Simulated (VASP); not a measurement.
Wanted: the native input for a VASP 6.6.1 run.

```yaml
Task: single point
Functional: LDA
Potentials_or_basis: VASP PAW LDA potentials, release 64 (Cd, Se)
Cutoff: 500 eV
k_mesh: 4 × 4 × 4
Occupations: gaussian, width 0.1 eV
Spin: no spin polarisation
Dipole_correction: no
Further_INCAR_settings: ALGO = Normal; EDIFF = 1e-06; NBANDS = 46
```

The structure of CdSe lies in POSCAR:

```
CdSe
1.0
    4.2523470248      0.0000000000      0.0000000000
    0.0000000000      6.9293693649      0.0000000000
    0.0000000000      0.0000000000      7.3617795195
Cd Se
4 4
Direct
    0.5000000000      0.0000000000      0.0000000000
    1.0000000000      0.5000000000      0.1666680000
    1.0000000000      0.0000000000      0.5000041000
    0.5000000000      0.5000000000      0.6666587000
    0.5000000000      0.6230000000      0.0000000000
    1.0000000000      0.1230000000      0.1666680000
    1.0000000000      0.6230000000      0.5000041000
    0.5000000000      0.1230000000      0.6666587000
```

These files were run (other wordings do the same):

INCAR

```
SYSTEM = CdSe
PREC = Accurate ; ENCUT = 500
EDIFF = 1E-6 ; ISMEAR = 0
SIGMA = 0.1 ; LREAL = .False.
LASPH = .True. ; NELM = 120
ALGO = Normal ; ISIF = 2
LWAVE = .False. ; LCHARG = .False.
NBANDS = 46 ; GGA_COMPAT = .False.
```

KPOINTS

```
regular mesh
0
Gamma
  4 4 4
  0 0 0
```

Potentials or basis: VASP PAW LDA potentials, release 64 (Cd, Se).

Launch:

```bash
$ cat potpaw_LDA.64/Cd/POTCAR potpaw_LDA.64/Se/POTCAR > POTCAR
$ mpirun -np 1 vasp_std > vasp.out
```

It gave:

```yaml
Pressure: 0.5 GPa
Largest_force: 0.046 eV/Å
Band_gap_on_the_k_mesh: 0.50 eV
```

Caveat: semilocal functionals underestimate gaps, and a narrow one can read as zero.

Wall time 5.2 min on 1 thread of Oxide Virtual Turin-like Processor, on a shared host, peak memory 0.32 GiB.
